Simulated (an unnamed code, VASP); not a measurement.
Ba2SeO: VASP beside the unnamed code

The input INCAR:

```
SYSTEM = Ba2SeO
PREC     = Accurate       ! precision mode
ENCUT    = 520            ! plane-wave cutoff, eV
EDIFF    = 1E-7           ! SCF threshold, eV
ISMEAR   = 0              ! smearing method
SIGMA    = 0.01           ! smearing width, eV
LREAL    = .False.        ! projectors in reciprocal space
LASPH    = .True.         ! aspherical terms in the spheres
NELM     = 60             ! most SCF steps
ALGO     = Normal         ! electronic algorithm
ISIF     = 2              ! what is computed and relaxed
LWAVE    = .False.        ! write WAVECAR
LCHARG   = .True.         ! write CHGCAR
GGA      = PE             ! functional
LELF     = .True.         ! ELF
LVHAR    = .True.       
NBANDS   = 24             ! bands
```

File KPOINTS:

```
Automatic mesh
0
Gamma
  6 6 6
  0 0 0
```

Contents of POSCAR:

```
Ba2SeO
1.0
    2.1408015930      1.2359923760      7.1561948954
   -2.1408015930      1.2359923760      7.1561948954
    0.0000000000     -2.4719847520      7.1561948954
O Se Ba
1 1 2
Direct
    1.0000000000      0.0000000000      0.0000000000
    0.5000000000      0.5000000000      0.5000000000
    0.2630828632      0.2630828632      0.2630828632
    0.7369171368      0.7369171368      0.7369171368
```

Input for the unnamed code:

```yaml
crystal:
  lattice:
    - [2.140801593, 1.235992376, 7.1561948954]
    - [-2.140801593, 1.235992376, 7.1561948954]
    - [0.0, -2.471984752, 7.1561948954]
  atoms:
    - { symbol: O, position: [1.0, 0.0, 0.0] }
    - { symbol: Se, position: [0.5, 0.5, 0.5] }
    - { symbol: Ba, position: [0.2630828632, 0.2630828632, 0.2630828632] }
    - { symbol: Ba, position: [0.7369171368, 0.7369171368, 0.7369171368] }
kpoints:
  mp_grid: { grid: [6, 6, 6] }
hamiltonian:
  xc: pbe
scf:
  occupations: { method: fixed }
  n_extra_bands: 5
output:
  forces: true
  stress: true
  eigenvalues: true
```

Alike in both runs: task single point; functional PBE; k mesh 6 × 6 × 6; no spin polarisation.

```csv
,VASP,unnamed code
version,VASP 6.6.1,unnamed code
potentials or method,"VASP PAW PBE potentials, release 64 (O, Se, Ba_sv)","plane waves, PAW"
plane-wave cutoff (eV),520,420
occupations,"gaussian, width 0.01 eV",fixed
valence electrons in the cell,32,42
```

VASP gave:

* gap on the k mesh at the Fermi level (eV): 1.68
* pressure (GPa): 0.9
* rms of the force components (eV/Å): 0.009

Problem. What did the unnamed code give for the same quantities?

Solution. gap on the k mesh at the Fermi level (eV): 1.79; pressure (GPa): 0.0; rms of the force components (eV/Å): 0.000.

Atom by atom the forces differ by 0.009 eV/Å (rms over components). VASP's potentials hold 32 valence electrons a cell and the unnamed code's 42, so a difference there can come from the potentials and not from the codes.

Spin-orbit coupling is off throughout.

Time and hardware:

- unnamed code: 3.6 s of wall time on 2 threads of an Arm Neoverse V1, started by `dft run input.yaml --threads 2 --pin off --max-ram 2764MiB --backend cpu --events-out ev --progress --plain --runs-dir out`.

Each time is that of a single run on a host shared with other jobs, which can slow it. A run may also have computed things that aren't shown. The unnamed code was a development build. These times show the scale of the cost.
